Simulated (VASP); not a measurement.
# W2SeS3 (an interface model) in VASP: single point with PBEsol+D3(BJ)

Aim: the single point of W2SeS3 (an interface model) with PBEsol+D3(BJ).

All numbers are computed with VASP 6.6.1; they aren't measurements. Logs are shortened: lines on timing, memory, paths and dates and some standing lists are left out, and cuts for length are marked.

**1. The cell of the first run**

The cell holds layers of an interface, 6 atoms: a = 3.153 Å, b = 3.153 Å, c = 24.540 Å, α = 90.00°, β = 90.00°, γ = 120.00°.

**2. Single point, PBEsol+D3(BJ)**

INCAR

```
ALGO = Normal ; DIPOL = 0.5 0.5 0.499
EDIFF = 1E-6 ; ENCUT = 400
GGA = PS ; GGA_COMPAT = False
IDIPOL = 3 ; ISIF = 2
ISMEAR = 0 ; IVDW = 12
LASPH = True ; LCHARG = False
LDIPOL = True ; LREAL = False
LWAVE = False ; NBANDS = 35
NELM = 120 ; NELMDL = -8
PREC = Accurate ; SIGMA = 0.04
```

KPOINTS

```
k-points
0
Gamma
  12 12 1
```

POSCAR

```
W2SeS3
1.0
    3.1525916667      0.0000000000      0.0000000000
   -1.5762958334      2.7302244712      0.0000000000
    0.0000000000      0.0000000000     24.5400000000
S W Se
3 2 1
Direct
    0.6666666667      0.3333333333      0.3021438601
    0.6666666667      0.3333333333      0.4293047905
    0.6666666667      0.3333333333      0.5666237332
    0.3333333333      0.6666666667      0.3657844180
    0.3333333333      0.6666666667      0.6296881227
    0.6666666667      0.3333333333      0.6999351081
```

Potentials or basis: VASP PAW PBE potentials, release 64 (S, W_sv, Se).

Run with:

```sh
> cat potpaw_PBE.64/S/POTCAR potpaw_PBE.64/W_sv/POTCAR potpaw_PBE.64/Se/POTCAR > POTCAR
> mpirun -np 1 vasp_std > vasp.out
```

OUTCAR:

```text
EDIFF = 1E-6
   ENCUT = 400
   GGA = PS
   ISIF = 2
   ISMEAR = 0
   IVDW = 12
   LASPH = True
   LREAL = False
   NELM = 120
   NELMDL = -8
   PREC = Accurate
 IVDW          = 12

 ion  position               nearest neighbor table
   1  0.667  0.333  0.302-   4 2.40   4 2.40   4 2.40
   2  0.667  0.333  0.429-   4 2.40   4 2.40   4 2.40
   3  0.667  0.333  0.567-   5 2.39   5 2.39   5 2.39
   4  0.333  0.667  0.366-   2 2.40   2 2.40   2 2.40   1 2.40   1 2.40   1 2.40
   5  0.333  0.667  0.630-   3 2.39   3 2.39   3 2.39   6 2.51   6 2.51   6 2.51
   6  0.667  0.333  0.700-   5 2.51   5 2.51   5 2.51

  LATTYP: Found a hexagonal cell.
 ALAT       =     3.1525916667
 C/A-ratio  =     7.7840718350

  Lattice vectors:

 A1 = (   3.1525916667,   0.0000000000,   0.0000000000)
 A2 = (  -1.5762958334,   2.7302244712,   0.0000000000)
 A3 = (   0.0000000000,   0.0000000000,  24.5400000000)

Analysis of symmetry for initial positions (statically):
=====================================================================
 Subroutine PRICEL returns:
 Original cell was already a primitive cell.

 Routine SETGRP: Setting up the symmetry group for a
 hexagonal supercell.

 Subroutine GETGRP returns: Found  6 space group operations
 (whereof  6 operations were pure point group operations)
 out of a pool of 24 trial point group operations.

The static configuration has the point symmetry C_3v.

Analysis of symmetry for dynamics (positions and initial velocities):
=====================================================================
 Subroutine PRICEL returns:
 Original cell was already a primitive cell.

 Routine SETGRP: Setting up the symmetry group for a
 hexagonal supercell.

 Subroutine GETGRP returns: Found  6 space group operations
 (whereof  6 operations were pure point group operations)
 out of a pool of 24 trial point group operations.

The dynamic configuration has the point symmetry C_3v.

 Subroutine INISYM returns: Found  6 space group operations
 (whereof  6 operations are pure point group operations),
 and found     1 'primitive' translations

----------------------------------------------------------------------------------------

                                     Primitive cell

  volume of cell :     211.2227

  direct lattice vectors                    reciprocal lattice vectors
     3.152591667  0.000000000  0.000000000     0.317199341  0.183135125  0.000000000
    -1.576295833  2.730224471  0.000000000     0.000000000  0.366270250  0.000000000
     0.000000000  0.000000000 24.540000000     0.000000000  0.000000000  0.040749796
[... 99 lines left out ...]
   EMIN   =  10.00;   EMAX   =-10.00  energy-range for DOS
   EFERMI =   0.00;   METHOD = LEGACY
   ISMEAR =     0;   SIGMA  =   0.04  broadening in eV -4-tet -1-fermi 0-gaus
   EFERMI_NEDOS =   21; number of points for ismear=-14 and -15
   IALGO  =     38    algorithm
   IMIX   =      4    mixing-type and parameters
     AMIX     =   0.40;   BMIX     =  1.00
     AMIX_MAG =   1.60;   BMIX_MAG =  1.00
  volume/ion in A,a.u.               =      35.20       237.57
  Fermi-wavevector in a.u.,A,eV,Ry     =   1.026036  1.938926 14.323518  1.052749
  Thomas-Fermi vector in A             =   2.159907
   LORBIT       =      0    0 simple, 1 ext, 2 COOP (PROOUT), +10 PAW based schemes
   GGA     = PS    functional components
   LHFCALC =     F    Hartree Fock is set to
   AEXX    =    0.0000 exact exchange contribution
   IVDW    =    12    specifies the selected vdW correction
   LEPSILON=     F    determine dielectric tensor
   LRPA    =     F    only Hartree local field effects (RPA)
 non-spin polarized calculation
 Gauss-broadening in eV      SIGMA  =   0.04
  energy-cutoff  :      400.00
  volume of cell :      211.22
 maximum number of plane-waves:      3862
 NGX is ok and might be reduce to    24
   NGX = 11   NGY = 11   NGZ = 81

 dipolmoment           0.000000      0.000000      0.000033 electrons x Angstroem

 number of electron      51.9999993 magnetization

 dipolmoment           0.000000      0.000000     -0.032163 electrons x Angstroem

 Free energy of the ion-electron system (eV)
  ---------------------------------------------------
  ext. energy  EPLUGINS =         0.00000000
  ---------------------------------------------------
  free energy    TOTEN  =       -49.39283744 eV

  energy without entropy =      -49.39283744  energy(sigma->0) =      -49.39283744

 E-fermi :   1.4901     XC(G=0):  -6.1295

 val. band max:        1.0811822820   @ k =   0.0000   0.0000   0.0000
 cond. band min:       2.4708470105   @ k =   0.1667   0.1667   0.0000
 fundamental gap:      1.3896647285
 Fermi energy:         1.4901044030

 k-point     1 :       0.0000    0.0000    0.0000
  band No.  band energies     occupation
      1     -73.1101      2.00000
      2     -73.0223      2.00000
      3     -37.3864      2.00000
      4     -37.3443      2.00000
      5     -37.1981      2.00000
      6     -37.1981      2.00000
[... 711 lines left out ...]
     34       6.7060      0.00000
     35       6.7090      0.00000

------------------------ aborting loop because EDIFF is reached ----------------------------------------

 vacuum level on the upper side and lower side of the slab       (xc-potential included)        -0.393         0.210

 Edisp (eV)   -1.92274

 E8    (eV) :    -1.2805

  FORCE on cell =-STRESS in cart. coord.  units (eV):
  Direction    XX          YY          ZZ          XY          YZ          ZX
  --------------------------------------------------------------------------------------
  -------------------------------------------------------------------------------------
  Total      -0.11946    -0.11946     0.14127     0.00000     0.00000    -0.00000
  in kB      -0.90613    -0.90613     1.07155     0.00000     0.00000    -0.00000
  external pressure =       -0.25 kB  Pullay stress =        0.00 kB

 VOLUME and BASIS-vectors are now :
 -----------------------------------------------------------------------------
  energy-cutoff  :      400.00
  volume of cell :      211.22
      direct lattice vectors                 reciprocal lattice vectors
     3.152591667  0.000000000  0.000000000     0.317199341  0.183135125  0.000000000
    -1.576295833  2.730224471  0.000000000     0.000000000  0.366270250  0.000000000
     0.000000000  0.000000000 24.540000000     0.000000000  0.000000000  0.040749796

 POSITION                                       TOTAL-FORCE (eV/Angst)
 -----------------------------------------------------------------------------------
      1.57630      0.91007      7.41461         0.000000     -0.000000     -0.020185
      1.57630      0.91007     10.53514         0.000000     -0.000000      0.019980
      1.57630      0.91007     13.90495         0.000000     -0.000000     -0.022912
     -0.00000      1.82015      8.97635        -0.000000      0.000000     -0.000687
     -0.00000      1.82015     15.45255         0.000000     -0.000000     -0.042371
      1.57630      0.91007     17.17641         0.000000      0.000000      0.066175
 -----------------------------------------------------------------------------------
    total drift:                                0.000000      0.000000     -0.000112

  FREE ENERGIE OF THE ION-ELECTRON SYSTEM (eV)
  ---------------------------------------------------
  free  energy   TOTEN  =       -51.3155729491 eV

  energy  without entropy=      -51.3155729491  energy(sigma->0) =      -51.31557295

 vacuum level on the upper side and lower side of the slab         5.832         6.506
```

OSZICAR:

```text
N       E                     dE             d eps       ncg     rms          rms(c)
DAV:   1     0.423187072989E+03    0.42319E+03   -0.24952E+04  1594   0.109E+03
DAV:   2    -0.220571267036E+02   -0.44524E+03   -0.43187E+03  1659   0.314E+02
[... 20 lines left out ...]
DAV:  23    -0.493927871432E+02   -0.13716E-04   -0.42096E-07  1107   0.325E-03    0.158E-03
DAV:  24    -0.493928145738E+02   -0.27431E-04   -0.90866E-07  1113   0.268E-03    0.630E-04
DAV:  25    -0.493928282228E+02   -0.13649E-04   -0.30656E-07  1084   0.167E-03    0.864E-04
DAV:  26    -0.493928307786E+02   -0.25558E-05   -0.70288E-08   876   0.893E-04    0.519E-04
DAV:  27    -0.493928343070E+02   -0.35284E-05   -0.12052E-07   979   0.697E-04    0.363E-04
DAV:  28    -0.493928372203E+02   -0.29133E-05   -0.15948E-07  1015   0.727E-04    0.167E-04
DAV:  29    -0.493928374439E+02   -0.22359E-06   -0.12600E-08   801   0.361E-04
   1 F= -.51315573E+02 E0= -.51315573E+02  d E =-.640698E-49
```

stdout:

```text
POSCAR found type information on POSCAR S W Se
 POSCAR found :  3 types and       6 ions
 scaLAPACK will be used
 -----------------------------------------------------------------------------
|                                                                             |
|                                                                             |
|     You enforced a specific xc type in the INCAR file but a different       |
|     I HOPE YOU KNOW WHAT YOU ARE DOING!                                     |
|                                                                             |
 -----------------------------------------------------------------------------

 LDA part: xc-table for (Slater+PW92), standard interpolation
 POSCAR, INCAR and KPOINTS ok, starting setup
 FFT: planning ... GRIDC
 FFT: planning ... GRID_SOFT
 FFT: planning ... GRID
 WAVECAR not read
 entering main loop
```

Run time: 3.5 min. Hardware: 1 thread of Intel Xeon 8481C, shared host; peak memory 0.35 GiB.

Results:

```
Free energy                : -51.3156 eV
Largest force              : 0.066 eV/Å
Band gap on the k mesh     : 1.39 eV (least direct gap 1.87 eV)
Dispersion energy per atom : -0.320 eV
```

Forces on the atoms (eV/Å):
```
S    0.000  0.000 -0.020
S    0.000  0.000  0.020
S    0.000  0.000 -0.023
W    0.000  0.000 -0.001
W    0.000  0.000 -0.042
Se   0.000  0.000  0.066
```

Levels at points of the mesh, in eV from the valence-band top:
```
           k point  band 23  band 24  band 25  band 26  band 27  band 28  band 29  band 30
(0.00, 0.00, 0.00)    -1.36    -1.36    -0.78     0.00     2.68     2.68     2.84     2.84
(0.50, 0.00, 0.00)    -1.51    -1.39    -1.07    -1.07     2.69     2.76     2.83     3.11
```

Caveat: the PAW data sets were made with another functional, which shifts forces and pressure a little; spin-orbit coupling is left out, which moves the levels of the heavy elements.
